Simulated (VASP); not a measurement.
Here is a VASP 6.6.1 calculation.

INCAR

```
  PREC = Accurate
  ENCUT = 500
  EDIFF = 1E-6
  ISMEAR = 0
  SIGMA = 0.1
  LREAL = F
  LASPH = T
  NELM = 120
  ALGO = Normal
  ISIF = 2
  LWAVE = F
  LCHARG = F
  GGA = PE
  NBANDS = 22
  GGA_COMPAT = F
```

The input KPOINTS:

```
Automatic mesh
0
Gamma
  12 12 12
```

POSCAR

```
In2As
1.0
    0.0000000000      3.5005405739      3.5005405739
    3.5005405739      0.0000000000      3.5005405739
    3.5005405739      3.5005405739      0.0000000000
In As
2 1
Direct
    0.7500000000      0.7500000000      0.7500000000
    0.5000000000      0.5000000000      0.5000000000
    0.0000000000      0.0000000000      0.0000000000
```

Potentials or basis: VASP PAW PBE potentials, release 64 (In_d, As).

The run is started by

```bash
$ cat potpaw_PBE.64/In_d/POTCAR potpaw_PBE.64/As/POTCAR > POTCAR
$ mpirun -np 1 vasp_std > vasp.out
```

(1) Predict the pressure.

(2) Predict the band gap on the k mesh.

Results:

(1) 0.0 GPa.

(2) zero (an odd number of electrons rules out a gap without spin polarisation).

Caveat: spin-orbit coupling is left out, which moves the levels of the heavy elements.

Cost: the PBE single point behind this (3 atoms in its input) took 76 s (wall time) on one MPI rank of Intel Xeon 8481C. The host was shared with other jobs, which can slow a run.
